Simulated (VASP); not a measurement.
# V2O5 (cubic X2O5 type) (Pn-3m) in VASP: further runs, part 2 of 2

VASP 6.6.1. Earlier steps stand in the parts before.

### Step 3. Single point, PBE

INCAR

```
  PREC = Accurate
  ENCUT = 520
  EDIFF = 1E-6
  ISMEAR = -1
  SIGMA = 0.06122561905347299
  LREAL = F
  LASPH = T
  NELM = 60
  ALGO = Normal
  ISIF = 2
  LWAVE = F
  LCHARG = T
  GGA = PE
  LELF = T
  LVHAR = T
  NBANDS = 69
```

KPOINTS

```
regular mesh
0
Gamma
  8 8 8
```

POSCAR

```
V2O5
1.0
    4.9314117617      0.0000000000      0.0000000000
    0.0000000000      4.9314117617      0.0000000000
    0.0000000000      0.0000000000      4.9314117617
V O
4 10
Direct
    0.0000000000      0.0000000000      0.0000000000
    0.5000000000      0.5000000000      0.0000000000
    0.5000000000      0.0000000000      0.5000000000
    0.0000000000      0.5000000000      0.5000000000
    0.5000000000      0.0000000000      0.0000000000
    0.0000000000      0.5000000000      0.0000000000
    0.0000000000      0.0000000000      0.5000000000
    0.5000000000      0.5000000000      0.5000000000
    0.7500000000      0.7500000000      0.2500000000
    0.7500000000      0.2500000000      0.7500000000
    0.2500000000      0.7500000000      0.7500000000
    0.7500000000      0.2500000000      0.2500000000
    0.2500000000      0.7500000000      0.2500000000
    0.2500000000      0.2500000000      0.7500000000
```

Potentials or basis: VASP PAW PBE potentials, release 64 (V_sv, O).

Command:

```
> cat potpaw_PBE.64/V_sv/POTCAR potpaw_PBE.64/O/POTCAR > POTCAR
> mpirun -np 1 vasp_std > vasp.out
```

OUTCAR:

```text
PREC = Accurate
   ENCUT = 520
   EDIFF = 1E-6
   ISMEAR = -1
   LREAL = F
   LASPH = T
   NELM = 60
   ISIF = 2
   GGA = PE

 ion  position               nearest neighbor table
   1  0.000  0.000  0.000-   9 2.14  10 2.14  11 2.14  12 2.14  13 2.14  14 2.14
   2  0.500  0.500  0.000-   9 2.14  10 2.14  11 2.14  12 2.14  13 2.14  14 2.14
   3  0.500  0.000  0.500-   9 2.14  10 2.14  11 2.14  12 2.14  13 2.14  14 2.14
   4  0.000  0.500  0.500-   9 2.14  10 2.14  11 2.14  12 2.14  13 2.14  14 2.14
[... 1947 lines left out ...]
  energy-cutoff  :      520.00
  volume of cell :      119.93
      direct lattice vectors                 reciprocal lattice vectors
     4.931411762  0.000000000  0.000000000     0.202781688  0.000000000  0.000000000
     0.000000000  4.931411762  0.000000000     0.000000000  0.202781688  0.000000000
     0.000000000  0.000000000  4.931411762     0.000000000  0.000000000  0.202781688

 POSITION                                       TOTAL-FORCE (eV/Angst)
 -----------------------------------------------------------------------------------
      0.00000      0.00000      0.00000        -0.000000     -0.000000      0.000000
      2.46571      2.46571      0.00000        -0.000000     -0.000000      0.000000
      2.46571      0.00000      2.46571        -0.000000     -0.000000      0.000000
      0.00000      2.46571      2.46571        -0.000000     -0.000000      0.000000
      2.46571      0.00000      0.00000        -0.000000     -0.000000      0.000000
      0.00000      2.46571      0.00000        -0.000000     -0.000000      0.000000
      0.00000      0.00000      2.46571        -0.000000     -0.000000      0.000000
      2.46571      2.46571      2.46571        -0.000000     -0.000000      0.000000
      3.69856      3.69856      1.23285         0.000000      0.000000      0.000000
      3.69856      1.23285      3.69856         0.000000     -0.000000     -0.000000
      1.23285      3.69856      3.69856         0.000000      0.000000      0.000000
      3.69856      1.23285      1.23285        -0.000000     -0.000000     -0.000000
      1.23285      3.69856      1.23285        -0.000000     -0.000000      0.000000
      1.23285      1.23285      3.69856        -0.000000      0.000000     -0.000000
 -----------------------------------------------------------------------------------
    total drift:                               -0.000000      0.000000     -0.000000

  FREE ENERGIE OF THE ION-ELECTRON SYSTEM (eV)
  ---------------------------------------------------
  free  energy   TOTEN  =       -92.3229285573 eV

  energy  without entropy=      -92.1986982433  energy(sigma->0) =      -92.26081340
```

OSZICAR:

```text
N       E                     dE             d eps       ncg     rms          rms(c)
DAV:   1     0.155575825177E+04    0.15558E+04   -0.62583E+04  4862   0.181E+03
DAV:   2     0.825886226526E+02   -0.14732E+04   -0.13918E+04  5005   0.560E+02
DAV:   3    -0.141780906631E+03   -0.22437E+03   -0.21410E+03  5914   0.184E+02
DAV:   4    -0.150964773906E+03   -0.91839E+01   -0.90709E+01  5708   0.413E+01
[... 10 lines left out ...]
DAV:  15    -0.923236773610E+02    0.52714E-03   -0.21251E-03  6334   0.201E-01    0.371E-01
DAV:  16    -0.923231144621E+02    0.56290E-03   -0.50526E-03  6828   0.265E-01    0.185E-01
DAV:  17    -0.923229425852E+02    0.17188E-03   -0.35525E-04  6577   0.839E-02    0.508E-02
DAV:  18    -0.923229293027E+02    0.13283E-04   -0.48197E-05  6084   0.234E-02    0.970E-03
DAV:  19    -0.923229285573E+02    0.74544E-06   -0.20595E-06  3799   0.786E-03
   1 F= -.92322929E+02 E0= -.92260813E+02  d E =-.124230E+00
```

Wall time 6.9 min (1 thread of Oxide Virtual Turin-like, shared host); peak memory 0.32 GiB.

What came out:

| Item | Value |
| --- | --- |
| Free energy | -92.3229 eV |
| Pressure | 0.5 GPa |
| Band gap on the k mesh | zero (band 56 reaches 7.62 eV, above the bottom of band 57 at 7.04 eV) |

Levels at points of the mesh, in eV from the Fermi level:
| k point | band 52 | band 53 | band 54 | band 55 | band 56 | band 57 | band 58 | band 59 | band 60 | band 61 |
| --- | --- | --- | --- | --- | --- | --- | --- | --- | --- | --- |
| (0.00, 0.00, 0.00) | -0.15 | -0.15 | 0.29 | 0.29 | 0.29 | 0.30 | 0.30 | 0.30 | 0.33 | 0.33 |
| (0.50, 0.00, 0.00) | -1.13 | -0.83 | -0.83 | -0.60 | -0.60 | -0.21 | -0.21 | 0.08 | 0.08 | 0.79 |
| (0.50, 0.50, 0.00) | -0.28 | -0.04 | -0.04 | 0.05 | 0.05 | 0.27 | 0.27 | 0.40 | 0.40 | 1.30 |
| (0.50, 0.50, 0.50) | -1.61 | -1.11 | -0.74 | -0.74 | -0.74 | 0.97 | 0.97 | 0.97 | 1.10 | 1.66 |

Caveat: the run has no spin polarisation; semilocal functionals often make such compounds metallic where correlation or magnetic order opens a gap, which also shifts bond lengths.

### Step 4. Single point, PBE

This run uses another cell than the first one, of 8.91 Å³/atom, 1.040 times its volume.

INCAR

```
SYSTEM = V2O5
  PREC = Accurate
  ENCUT = 520
  EDIFF = 1E-6
  ISMEAR = -1
  SIGMA = 0.06122561905347299
  LREAL = .False.
  LASPH = .True.
  NELM = 80
  ALGO = Normal
  ISIF = 2
  LWAVE = .False.
  LCHARG = .False.
  GGA = PE
  NBANDS = 69
```

KPOINTS

```
Automatic mesh
0
Gamma
  8 8 8
  0 0 0
```

POSCAR, as its differences from that of step 3:

```diff
@@ -2,5 +2,5 @@
 1.0
-    4.9314117617      0.0000000000      0.0000000000
-    0.0000000000      4.9314117617      0.0000000000
-    0.0000000000      0.0000000000      4.9314117617
+    4.9963062004      0.0000000000      0.0000000000
+    0.0000000000      4.9963062004      0.0000000000
+    0.0000000000      0.0000000000      4.9963062004
 V O
```

Command:

```
> cat potpaw_PBE.64/V_sv/POTCAR potpaw_PBE.64/O/POTCAR > POTCAR
> mpirun -np 1 vasp_std > vasp.out
```

It took 7.4 min on 1 thread of Oxide Virtual Turin-like, shared host; peak memory 0.33 GiB.

The run converged. Its results:

* Free energy: -92.2160 eV
* Pressure: -7.9 GPa
* Band gap on the k mesh: zero (band 56 reaches 7.06 eV, above the bottom of band 57 at 6.51 eV)

Levels at points of the mesh, in eV from the Fermi level:
```csv
k point,band 53,band 54,band 55,band 56,band 57,band 58,band 59,band 60
"(0.00, 0.00, 0.00)",-0.13,0.26,0.26,0.26,0.28,0.28,0.28,0.32
"(0.50, 0.00, 0.00)",-0.79,-0.79,-0.60,-0.60,-0.20,-0.20,0.09,0.09
"(0.50, 0.50, 0.00)",-0.04,-0.04,0.05,0.05,0.26,0.26,0.38,0.38
"(0.50, 0.50, 0.50)",-1.05,-0.72,-0.72,-0.72,0.89,0.89,0.89,1.03
```

Caveat: the run has no spin polarisation; semilocal functionals often make such compounds metallic where correlation or magnetic order opens a gap, which also shifts bond lengths. With open d or f shells a metallic result of PBE can be an artefact of self-interaction; +U or a hybrid may open a gap.

### Step 5. Single point, PBE

This run uses another cell than the first one, of 9.08 Å³/atom, 1.060 times its volume.

INCAR

```
SYSTEM = V2O5
PREC = Accurate
ENCUT = 520
EDIFF = 1E-6
ISMEAR = -1
SIGMA = 0.06122561905347299
LREAL = .False.
LASPH = .True.
NELM = 60
ALGO = Normal
ISIF = 2
LWAVE = .False.
LCHARG = .True.
GGA = PE
LELF = .True.
LVHAR = .True.
NBANDS = 69
```

KPOINTS is that of step 4.

POSCAR, as its differences from that of step 4:

```diff
@@ -2,5 +2,5 @@
 1.0
-    4.9963062004      0.0000000000      0.0000000000
-    0.0000000000      4.9963062004      0.0000000000
-    0.0000000000      0.0000000000      4.9963062004
+    5.0281306648      0.0000000000      0.0000000000
+    0.0000000000      5.0281306648      0.0000000000
+    0.0000000000      0.0000000000      5.0281306648
 V O
```

Command:

```
> cat potpaw_PBE.64/V_sv/POTCAR potpaw_PBE.64/O/POTCAR > POTCAR
> mpirun -np 1 vasp_std > vasp.out
```

It took 7.2 min on 1 thread of Oxide Virtual Turin-like, shared host; peak memory 0.34 GiB.

It converged, with:

| Item | Value |
| --- | --- |
| Free energy | -92.0748 eV |
| Pressure | -11.5 GPa |
| Band gap on the k mesh | zero (band 56 reaches 6.80 eV, above the bottom of band 57 at 6.25 eV) |

Levels at points of the mesh, in eV from the Fermi level:
```tsv
k point	band 54	band 55	band 56	band 57	band 58	band 59
(0.00, 0.00, 0.00)	0.25	0.25	0.25	0.27	0.27	0.27
(0.50, 0.00, 0.00)	-0.77	-0.60	-0.60	-0.19	-0.19	0.09
(0.50, 0.50, 0.00)	-0.04	0.05	0.05	0.25	0.25	0.36
(0.50, 0.50, 0.50)	-0.70	-0.70	-0.70	0.85	0.85	0.85
```

Caveat: the run has no spin polarisation; semilocal functionals often make such compounds metallic where correlation or magnetic order opens a gap, which also shifts bond lengths. With open d or f shells a metallic result of PBE can be an artefact of self-interaction; +U or a hybrid may open a gap.

### Step 6. Overview

```csv
cell,gap on the mesh (eV),pressure (GPa)
"a = 4.931 Å, 14 atoms",none,0.5
"a = 4.996 Å, 14 atoms",none,-7.9
"a = 5.028 Å, 14 atoms",none,-11.5
```

Alike in all rows: task single point; level PBE; potentials or basis VASP PAW PBE potentials, release 64 (V_sv, O); no spin polarisation; k mesh 8 × 8 × 8; cutoff (eV) 520; smearing fermi-dirac 0.0612256 eV.

Caveats: the run has no spin polarisation; semilocal functionals often make such compounds metallic where correlation or magnetic order opens a gap, which also shifts bond lengths.

Absolute energies hang on the potentials; compare differences alone.
